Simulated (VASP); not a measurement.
A run of VASP 6.6.1 is set up as follows.

File INCAR:

```
SYSTEM = Ru
PREC = Accurate
ENCUT = 600
EDIFF = 1E-6
ISMEAR = -1
SIGMA = 0.1
LREAL = .FALSE.
LASPH = .TRUE.
NELM = 60
ALGO = Normal
ISIF = 3
LWAVE = .FALSE.
LCHARG = .FALSE.
IBRION = 2
NSW = 60
EDIFFG = -0.005
PSTRESS = 2500.0
```

The input KPOINTS:

```
regular mesh
0
G
  19 19 19
  0 0 0
```

Contents of POSCAR:

```
Ru
1.0
   -2.0668151962      2.0668151962      1.1367483579
    2.0668151962     -2.0668151962      1.1367483579
    2.0668151962      2.0668151962     -1.1367483579
Ru
2
Direct
   -0.3750000000     -0.1250000000     -0.2500000000
    0.3750000000      0.1250000000      0.2500000000
```

Potentials or basis: VASP PAW LDA potentials, release 64 (Ru_pv).

Launch:

```bash
$ cat potpaw_LDA.64/Ru_pv/POTCAR > POTCAR
$ mpirun -np 1 vasp_std > vasp.out
```

Question: Estimate the relaxed cell.

Answer: a = 3.185 Å, b = 3.185 Å, c = 3.185 Å, α = 97.27°, β = 97.27°, γ = 138.31°.

Question: What does it give for the space group after relaxing (to 0.1 Å)?

Answer: I4_1/amd (No. 141).

Question: Predict the relaxed volume.

Answer: 10.04 Å³/atom.

Question: Predict the band gap on the k mesh.

Answer: Zero (bands 14 and 15 overlap by 2.94 eV).

Stress tensor (GPa, compression positive):
```
250.06   0.00   0.00
  0.00 250.06   0.00
  0.00   0.00 249.95
```

Caveat: the cell is relaxed towards a set pressure, so the run minimises the enthalpy, not the energy.

The LDA cell relaxation behind this (2 atoms in its input) needed 24 min of wall time on one MPI rank of Intel Xeon 8259CL. The host was shared, so the time is rough.
